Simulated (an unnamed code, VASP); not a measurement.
**P2Se2O: VASP beside the unnamed code**

```
CELL_PARAMETERS angstrom
3.68356 0.00000 0.00000
0.00000 3.68356 0.00000
0.00000 0.00000 7.89736
ATOMIC_POSITIONS crystal
P 0.50000 0.50000 0.99965
P 0.00000 0.00000 0.94238
Se 0.50000 0.50000 0.28512
Se 0.00000 0.00000 0.34837
O 0.00000 0.00000 0.75287
```

Alike in both runs: task single point; functional PBE; dispersion D3(BJ); k mesh 6 × 6 × 2; occupations gaussian, width 0.1 eV; collinear spin.

```csv
,VASP,unnamed code
version,VASP 6.6.1,unnamed code
potentials or method,"VASP PAW PBE potentials, release 64 (P, Se, O)","scalar-relativistic, plane waves, PAW"
plane-wave cutoff (eV),520,420
valence electrons in the cell,28,48
```

```csv
,VASP,unnamed code,unnamed code less VASP
gap on the k mesh at the Fermi level (eV),none,none,-
pressure (GPa),0.0,0.0,+0.03
"traceless stress, the component that is largest in VASP (GPa)",-0.10,-0.02,+0.077
rms of the force components (eV/Å),0.012,0.006,-0.0058
net moment per atom (μB),0.00,0.00,0.000
```

Atom by atom the forces differ by 0.007 eV/Å (rms over components). A gap of «none» marks a metal or a gap that the smearing closes. VASP's potentials hold 28 valence electrons a cell and the unnamed code's 48, so a difference there can come from the potentials and not from the codes. The unnamed code's warnings: seeded moment not kept.

The k mesh is coarse, so the values compare programs but aren't converged.

Run times:

|  | VASP | unnamed code |
| --- | --- | --- |
| wall time | not given | 17 s |
| run on | 1 core | 1 thread |
| processor | virtual AMD Turin | Intel Xeon at 2.7 GHz |
| launch command | `mpirun -np 1 vasp_std > vasp.out` | `dft run input.yaml --threads 1 --pin off --max-ram 2560MiB --backend cpu --events-out ev --progress --plain --runs-dir out` |

Each time is that of a single run on a host shared with other jobs, which can slow it. A time includes anything else that the run computed. The unnamed code was a development build.
